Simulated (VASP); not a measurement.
A run of VASP 6.6.1:

INCAR

```
SYSTEM = Si16HF
  ALGO = Normal
  DIPOL = 0.5 0.5 0.292
  EDIFF = 1E-6
  ENCUT = 520
  GGA = PE
  GGA_COMPAT = .FALSE.
  IDIPOL = 3
  ISIF = 2
  ISMEAR = 0
  LASPH = .TRUE.
  LCHARG = .TRUE.
  LDIPOL = .TRUE.
  LELF = .TRUE.
  LREAL = .FALSE.
  LVACPOTAV = .TRUE.
  LVHAR = .TRUE.
  LWAVE = .FALSE.
  NBANDS = 51
  NELM = 120
  NELMDL = -8
  PREC = Accurate
  SIGMA = 0.05
```

File KPOINTS:

```
k-points
0
G
  4 4 1
  0 0 0
```

The input POSCAR:

```
Si16HF
1.0
    7.7350714036      0.0000000000      0.0000000000
    0.0000000000      7.7350714036      0.0000000000
    0.0000000000      0.0000000000     22.1115149105
Si F H
16 1 1
Direct
    0.0000000000      0.2500000000      0.1809012189
    0.0000000000      0.7500000000      0.1809012189
    0.5000000000      0.2500000000      0.1809012189
    0.5000000000      0.7500000000      0.1809012189
    0.0000000000      0.0000000000      0.2427414125
    0.0000000000      0.5000000000      0.2427414125
    0.5000000000      0.0000000000      0.2427414125
    0.5000000000      0.5000000000      0.2427414125
    0.2500000000      0.0000000000      0.3061985321
    0.2500000000      0.5000000000      0.3061985321
    0.7500000000      0.0000000000      0.3061985321
    0.7500000000      0.5000000000      0.3061985321
    0.2500000000      0.2500000000      0.3668457337
    0.2500000000      0.7500000000      0.3668457337
    0.7500000000      0.2500000000      0.3668457337
    0.7500000000      0.7500000000      0.3668457337
    0.0670669764      0.2500000000      0.4319701725
    0.4329330236      0.2500000000      0.4319701725
```

Potentials or basis: VASP PAW PBE potentials, release 64 (Si, F, H).

Command:

```bash
$ cat potpaw_PBE.64/Si/POTCAR potpaw_PBE.64/F/POTCAR potpaw_PBE.64/H/POTCAR > POTCAR
$ mpirun -np 1 vasp_std > vasp.out
```

Hardware: 1 thread of Oxide Virtual Turin-like Processor (shared host).

Task: Estimate the wall time of this run.

Result: Run time: 41 min on 1 thread of Oxide Virtual Turin-like Processor (shared host), peak memory 1.3 GiB. Counts: scf iterations 29, k points 9.
